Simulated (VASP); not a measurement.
Here is a VASP 6.6.1 calculation.

INCAR

```
SYSTEM = HfO2
  PREC = Accurate
  ENCUT = 600
  EDIFF = 1E-6
  ISMEAR = 0
  SIGMA = 0.01
  LREAL = .FALSE.
  LASPH = .TRUE.
  NELM = 120
  ALGO = Normal
  ISIF = 2
  LWAVE = .FALSE.
  LCHARG = .TRUE.
  GGA = PE
  LELF = .TRUE.
  LVHAR = .TRUE.
  NBANDS = 18
  GGA_COMPAT = .FALSE.
```

File KPOINTS:

```
Automatic mesh
0
G
  6 6 6
  0 0 0
```

File POSCAR:

```
HfO2
1.0
    0.0000000000      2.5290276522      2.5290276522
    2.5290276522      0.0000000000      2.5290276522
    2.5290276522      2.5290276522      0.0000000000
Hf O
1 2
Direct
    0.0000000000      0.0000000000      0.0000000000
    0.2500000000      0.2500000000      0.2500000000
    0.7500000000      0.7500000000      0.7500000000
```

Potentials or basis: VASP PAW PBE potentials, release 64 (Hf_pv, O).

Command:

```console
$ cat potpaw_PBE.64/Hf_pv/POTCAR potpaw_PBE.64/O/POTCAR > POTCAR
$ mpirun -np 1 vasp_std > vasp.out
```

**Question.** Estimate the band gap on the k mesh.

**Answer.** 3.82 eV.

**Question.** What does it give for the pressure?

**Answer.** 1.9 GPa.

Caveat: spin-orbit coupling is left out, which moves the levels of the heavy elements. A k mesh can miss the band edges.

Run time: the PBE single point behind this (3 atoms in its input) needed 31 s on one MPI rank of Intel Xeon (Emerald Rapids). The host was shared with other jobs.
